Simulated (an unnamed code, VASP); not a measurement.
NaZr3: VASP beside the unnamed code

INCAR

```
SYSTEM = NaZr3
PREC     = Accurate       ! precision mode
ENCUT    = 600            ! plane-wave cutoff, eV
EDIFF    = 1E-6           ! SCF threshold, eV
ISMEAR   = 0              ! smearing method
SIGMA    = 0.1            ! smearing width, eV
LREAL    = .False.        ! projectors in reciprocal space
LASPH    = .True.         ! aspherical terms in the spheres
NELM     = 60             ! most SCF steps
ALGO     = Normal         ! electronic algorithm
ISIF     = 3              ! what is computed and relaxed
LWAVE    = .False.        ! write WAVECAR
LCHARG   = .False.        ! write CHGCAR
GGA      = PE             ! functional
IBRION   = 2              ! ionic algorithm
NSW      = 90             ! ionic steps
EDIFFG   = -0.04          ! ionic threshold
```

Contents of KPOINTS:

```
regular mesh
0
Gamma
  6 6 6
  0 0 0
```

Contents of POSCAR:

```
NaZr3
1.0
   -1.9836693379      1.9836693379      4.4310535860
    1.9836693379     -1.9836693379      4.4310535860
    1.9836693379      1.9836693379     -4.4310535860
Na Zr
1 3
Direct
    0.0000000000      0.0000000000      0.0000000000
    0.5000000000      0.5000000000      0.0000000000
    0.2500000000      0.7500000000      0.5000000000
    0.7500000000      0.2500000000      0.5000000000
```

Input for the unnamed code:

```yaml
crystal:
  lattice:
    - [-1.9836693379, 1.9836693379, 4.431053586]
    - [1.9836693379, -1.9836693379, 4.431053586]
    - [1.9836693379, 1.9836693379, -4.431053586]
  atoms:
    - { symbol: Na, position: [0.0, 0.0, 0.0] }
    - { symbol: Zr, position: [0.5, 0.5, 0.0] }
    - { symbol: Zr, position: [0.25, 0.75, 0.5] }
    - { symbol: Zr, position: [0.75, 0.25, 0.5] }
basis:
  ecutwfc: 420
kpoints:
  mp_grid: { grid: [6, 6, 6] }
hamiltonian:
  xc: pbe
scf:
  occupations: { method: gaussian, width: 0.1 }
  lower_state_search: "off"
output:
  forces: true
  stress: true
  eigenvalues: true
relax:
  adjacent_minimum: "off"
  f_tol: 0.04
  max_steps: 70
  cell: { stress_tol: 0.4 }
```

Alike in both runs: task relaxation of cell and atoms; functional PBE; k mesh 6 × 6 × 6; occupations gaussian, width 0.1 eV; no spin polarisation.

```csv
,VASP,unnamed code
version,VASP 6.6.1,unnamed code
potentials or method,"VASP PAW PBE potentials, release 64 (Na_pv, Zr_sv), cutoff 600 eV","scalar-relativistic, plane waves, PAW"
valence electrons in the cell,43,45
```

VASP gave:

| Quantity | Value |
| --- | --- |
| gap on the k mesh at the Fermi level, each at its own relaxed structure (eV) | none |
| relaxed volume (Å³/atom) | 23.41 |
| relaxed cell length with the largest relative difference (Å) | 5.582 |

What did the unnamed code give for the same quantities?

gap on the k mesh at the Fermi level, each at its own relaxed structure (eV): none; relaxed volume (Å³/atom): 23.30; relaxed cell length with the largest relative difference (Å): 5.581.

A gap of «none» marks a metal or a gap that the smearing closes. VASP's potentials hold 43 valence electrons a cell and the unnamed code's 45, so a difference there can come from the potentials and not from the codes.

The k mesh is coarse, so the values compare programs but aren't converged. Noted on VASP's run: the volume moved by over 15 %.

Time and hardware:

|  | VASP | unnamed code |
| --- | --- | --- |
| wall time | not given | 30 s |
| run on | 1 core | 1 thread |
| processor | Intel Xeon Platinum 8259CL (Skylake/Cascade Lake) | Arm Neoverse V1 |
| launch command | `mpirun -np 1 vasp_std > vasp.out` | `dft run input.yaml --threads 1 --pin off --max-ram 2560MiB --backend cpu --events-out ev --progress --plain --runs-dir out` |

Each time is that of a single run on a host shared with other jobs, which can slow it. The unnamed code's time covers its whole relaxation, of 7 steps. The unnamed code was a development build.
